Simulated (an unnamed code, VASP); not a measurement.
## Two plane-wave programs on Bi2Te3

INCAR

```
SYSTEM = Bi2Te3
ALGO = Normal ; EDIFF = 1E-8
ENCUT = 520 ; ISIF = 2
ISMEAR = -1 ; LASPH = .True.
LCHARG = .False. ; LEFG = .True.
LREAL = .False. ; LWAVE = .False.
NBANDS = 32 ; NELM = 60
PREC = Accurate ; SIGMA = 0.08
```

The input KPOINTS:

```
k-points
0
Gamma
  8 8 8
  0 0 0
```

The input POSCAR:

```
Bi2Te3
1.0
    2.2085012539      1.2750787934      9.7477366000
   -2.2085012539      1.2750787934      9.7477366000
    0.0000000000     -2.5501575869      9.7477366000
Bi Te
2 3
Direct
    0.8120000000      0.8120000000      0.8120000000
    0.4020000000      0.4020000000      0.4020000000
    0.6110000000      0.6110000000      0.6110000000
    0.2000000000      0.2000000000      0.2000000000
    0.0000000000      0.0000000000      0.0000000000
```

Input for the unnamed code:

```yaml
crystal:
  lattice:
    - [2.2085012539, 1.2750787934, 9.7477366]
    - [-2.2085012539, 1.2750787934, 9.7477366]
    - [0.0, -2.5501575869, 9.7477366]
  atoms:
    - { symbol: Bi, position: [0.812, 0.812, 0.812] }
    - { symbol: Bi, position: [0.402, 0.402, 0.402] }
    - { symbol: Te, position: [0.611, 0.611, 0.611] }
    - { symbol: Te, position: [0.2, 0.2, 0.2] }
    - { symbol: Te, position: [0.0, 0.0, 0.0] }
kpoints:
  mp_grid: { grid: [8, 8, 8] }
scf:
  occupations: { method: fermi_dirac, width: 0.08 }
hamiltonian:
  xc: lda
  pseudopotentials: { kind: paw }
output:
  forces: true
  stress: true
  eigenvalues: true
  efg: { contact_densities: true }
```

Change from the starting cell: zz strain of -2 %, PAW files.

Alike in both runs: task electric field gradients; functional LDA; k mesh 8 × 8 × 8; occupations fermi-dirac, width 0.08 eV; no spin polarisation.

|  | VASP | unnamed code |
| --- | --- | --- |
| version | VASP 6.6.1 | unnamed code |
| potentials or method | VASP PAW LDA potentials, release 64 (Bi_d, Te) | PAW with the unnamed code's default frozen-core files, scalar-relativistic |
| plane-wave cutoff (eV) | 520 | 420 |
| valence electrons in the cell | 48 | 78 |

|  | VASP | unnamed code | unnamed code less VASP |
| --- | --- | --- | --- |
| pressure (GPa) | -0.8 | -0.9 | -0.09 |
| traceless stress, the component that is largest in VASP (GPa) | -0.43 | -0.43 | +0.006 |
| rms of the force components (eV/Å) | 0.484 | 0.474 | -0.0100 |
| size of Vzz on the site where it differs most (V/Å²) | 61.8 | 68.5 | +6.76 |

LDA's correlation is that of Perdew and Zunger in VASP and of Perdew and Wang (1992) in the unnamed code. Atom by atom the forces differ by 0.012 eV/Å (rms over components). VASP's potentials hold 48 valence electrons a cell and the unnamed code's 78, so a difference there can come from the potentials and not from the codes.

Neither program's run includes spin-orbit coupling.

How long it took:

- unnamed code: 11 s of wall time on 2 threads of an Intel Xeon 6975P-C (Granite Rapids), started by `dft run input.yaml --threads 2 --pin off --max-ram 8192MiB --backend cpu --events-out ev --progress --plain --runs-dir out`.

Each run was timed once on a host shared with other jobs, which can slow it. A time includes anything else that the run computed. The unnamed code was a development build. These times show the scale of the cost.
